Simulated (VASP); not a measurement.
Si16C15 (a cell with a defect): single point with PBE

System: Si16C15 (a cell with a defect).

```xyz
31
Lattice="6.1879 0.0000 0.0000 -3.0940 5.3589 0.0000 0.0000 0.0000 10.1288" Properties=species:S:1:pos:R:3 pbc="T T T"
Si    1.5506    0.8885    9.5445
Si   -0.0012    1.7843    4.4557
Si   -0.0011    0.3257    6.8401
Si   -0.0010   -0.0026    1.9248
Si   -0.0013    3.5761    9.5444
Si   -1.5551    4.4597    4.4264
Si   -1.2640    2.5131    6.8397
Si   -1.5487    2.6778    1.9246
Si    4.6350    0.8883    9.5446
Si    3.0927    1.7924    4.4263
Si    3.0928   -0.0020    6.9751
Si    3.0929   -0.0019    1.9383
Si    3.0927    3.5707    9.5995
Si    1.5528    4.4597    4.4265
Si    1.2616    2.5134    6.8399
Si    1.5464    2.6779    1.9247
C     1.5927    0.8641    7.6326
C    -0.0011    1.7844    2.5244
C    -0.0012   -0.0094    5.0052
C    -0.0010    0.0026    0.0193
C    -0.0014    3.6247    7.6324
C    -1.5467    4.4645    2.5256
C    -1.5546    2.6812    5.0049
C    -1.5443    2.6752    0.0192
C     4.5929    0.8638    7.6326
C     3.0928    1.7829    2.5255
C     3.0928   -0.0019    5.0749
C     3.0928   -0.0020    0.0303
C     1.5446    4.4646    2.5256
C     1.5522    2.6812    5.0050
C     1.5419    2.6753    0.0192
```

| Property | Result |
| --- | --- |
| Program | VASP 6.6.1 |
| Task | single point |
| Functional | PBE |
| Potentials or basis | VASP PAW PBE potentials, release 64 (Si, C) |
| Cutoff | 520 eV |
| k mesh | 1 × 1 × 1 |
| Occupations | fermi-dirac, width 0.01 eV |
| Spin | no spin polarisation |

The pressure is 4.7 GPa and the largest force is 0.021 eV/Å. The band gap on the k mesh is 1.56 eV.

Forces in eV/Å, atoms in the order of the input:
```
Si  -0.004  0.001  0.007
Si   0.001  0.000  0.005
Si  -0.001  0.016 -0.004
Si  -0.001 -0.005 -0.003
Si   0.000 -0.005  0.006
Si  -0.001  0.001  0.006
Si   0.013 -0.007 -0.002
Si  -0.004  0.004 -0.001
Si   0.005  0.003  0.005
Si   0.002  0.001  0.006
Si  -0.002  0.001  0.007
Si   0.000  0.000  0.014
Si   0.002  0.001  0.012
Si   0.001  0.001  0.005
Si  -0.014 -0.008 -0.003
Si   0.005  0.003 -0.002
C    0.006 -0.005  0.002
C   -0.002 -0.003  0.004
C    0.002 -0.005  0.000
C   -0.001  0.004 -0.020
C    0.001  0.005  0.004
C    0.000 -0.004 -0.006
C   -0.006  0.000  0.001
C    0.003  0.000 -0.017
C   -0.008 -0.003  0.002
C    0.001  0.001 -0.007
C    0.001  0.001  0.008
C    0.001  0.003 -0.011
C   -0.004 -0.002 -0.005
C    0.005  0.003  0.002
C   -0.001  0.000 -0.014
```

Stress tensor (GPa, compression positive):
```
 8.03  0.00  0.00
 0.00  8.03  0.00
 0.00  0.00 -1.97
```

Levels at points of the mesh, in eV from the valence-band top:
| k point | band 59 | band 60 | band 61 | band 62 | band 63 | band 64 | band 65 | band 66 |
| --- | --- | --- | --- | --- | --- | --- | --- | --- |
| (0.00, 0.00, 0.00) | -1.24 | -0.87 | -0.87 | 0.00 | 1.56 | 1.56 | 1.59 | 1.83 |

It took 49 s on 1 thread of Intel Xeon 8481C, on a shared host, peak memory 0.39 GiB.

Caveat: the k points lie up to 1.17 Å⁻¹ apart, too coarse for converged energies, forces and pressures.
